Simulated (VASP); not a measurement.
A run of VASP 6.6.1 is set up as follows.

File INCAR:

```
SYSTEM = LiNbO3
PREC     = Accurate       ! precision mode
ENCUT    = 520            ! plane-wave cutoff, eV
EDIFF    = 1E-6           ! SCF threshold, eV
ISMEAR   = 0              ! smearing method
SIGMA    = 0.05           ! smearing width, eV
LREAL    = .FALSE.        ! projectors in reciprocal space
LASPH    = .TRUE.         ! aspherical terms in the spheres
NELM     = 100            ! most SCF steps
ALGO     = Normal         ! electronic algorithm
ISIF     = 2              ! what is computed and relaxed
LWAVE    = .FALSE.        ! write WAVECAR
LCHARG   = .TRUE.         ! write CHGCAR
LELF     = .TRUE.         ! ELF
LVHAR    = .TRUE.       
NBANDS   = 45             ! bands
```

Contents of KPOINTS:

```
regular mesh
0
G
  6 6 6
  0 0 0
```

File POSCAR:

```
LiNbO3
1.0
    2.5728411514      1.4854305313      4.6197926500
   -2.5728411514      1.4854305313      4.6197926500
    0.0000000000     -2.9708610626      4.6197926500
Li Nb O
2 2 6
Direct
    0.3567148649      0.3567148649      0.3567148649
    0.6432851351      0.6432851351      0.6432851351
    0.1441165908      0.1441165908      0.1441165908
    0.8558834092      0.8558834092      0.8558834092
    0.5467516278      0.9429396077      0.2469423354
    0.2200141155      0.5602157378      0.9564037177
    0.9564037177      0.2200141155      0.5602157378
    0.4397842622      0.0435962823      0.7799858845
    0.7799858845      0.4397842622      0.0435962823
    0.0435962823      0.7799858845      0.4397842622
```

Potentials or basis: VASP PAW LDA potentials, release 64 (Li_sv, Nb_sv, O).

The run is started by

```bash
$ cat potpaw_LDA.64/Li_sv/POTCAR potpaw_LDA.64/Nb_sv/POTCAR potpaw_LDA.64/O/POTCAR > POTCAR
$ mpirun -np 1 vasp_std > vasp.out
```

Question: Predict the largest force.

Answer: 1.782 eV/Å.

Question: Predict the band gap on the k mesh.

Answer: 3.75 eV, indirect (least direct gap 3.78 eV).

Forces on the atoms (eV/Å):
```
Li   0.047 -0.018 -0.017
Li  -0.024  0.007 -0.018
Nb   0.296 -0.156  0.196
Nb  -0.535 -0.786  0.346
O    0.547  1.558 -0.670
O   -0.076 -0.017 -0.005
O   -0.115 -0.330 -0.031
O    0.060 -0.015  0.215
O   -0.134  0.044 -0.046
O   -0.067 -0.288  0.030
```

Caveat: the cell differs from its parent crystal (atom 5 (O) moved -0.120 Å along Cartesian [0 1 0]); forces of over 1 eV/Å act on the atoms, so gaps and moduli don't describe the material at rest. A k mesh can miss the band edges.

The LDA single point behind this (10 atoms in its input) took 9.3 min (wall time) on one MPI rank of Intel Xeon Platinum 8375C (Ice Lake). The host was shared with other jobs.
